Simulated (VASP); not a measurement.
A run of VASP 6.6.1 is set up as follows.

INCAR

```
ALGO = Normal
EDIFF = 1E-7
ENCUT = 520
GGA = PE
ISIF = 2
ISMEAR = 0
LASPH = True
LCHARG = False
LREAL = False
LWAVE = False
NBANDS = 30
NELM = 100
PREC = Accurate
SIGMA = 0.1
```

The input KPOINTS:

```
k-points
0
Gamma
  12 12 4
```

The input POSCAR:

```
Cd2F3
1.0
    3.1010690281      0.0000000000      0.0000000000
    0.0000000000      3.1010690281      0.0000000000
    0.0000000000      0.0000000000      9.2662162112
Cd F
2 3
Direct
    0.0000000000      0.0000000000      0.8154293514
    0.0000000000      0.0000000000      0.1845706486
    0.5000000000      0.5000000000      0.0000000000
    0.5000000000      0.5000000000      0.2886735731
    0.5000000000      0.5000000000      0.7113264269
```

Potentials or basis: VASP PAW PBE potentials, release 64 (Cd, F).

Launch:

```console
$ cat potpaw_PBE.64/Cd/POTCAR potpaw_PBE.64/F/POTCAR > POTCAR
$ mpirun -np 1 vasp_std > vasp.out
```

Q: What does it give for the band gap on the k mesh?

A: Zero (an odd number of electrons rules out a gap without spin polarisation).

Q: What does it give for the largest force?

A: 0.040 eV/Å.

Stress tensor (GPa, compression positive):
```
0.41 0.00 0.00
0.00 0.41 0.00
0.00 0.00 0.07
```

Caveat: the cell differs from its parent crystal (atoms taken out); an odd number of electrons without spin polarisation forces a metal; a magnetic or distorted state may lie lower.

The PBE single point behind this (5 atoms in its input) took 5.4 min of wall time on one MPI rank of AMD EPYC 7R43 (Zen 3). The host was shared, so the time is rough.
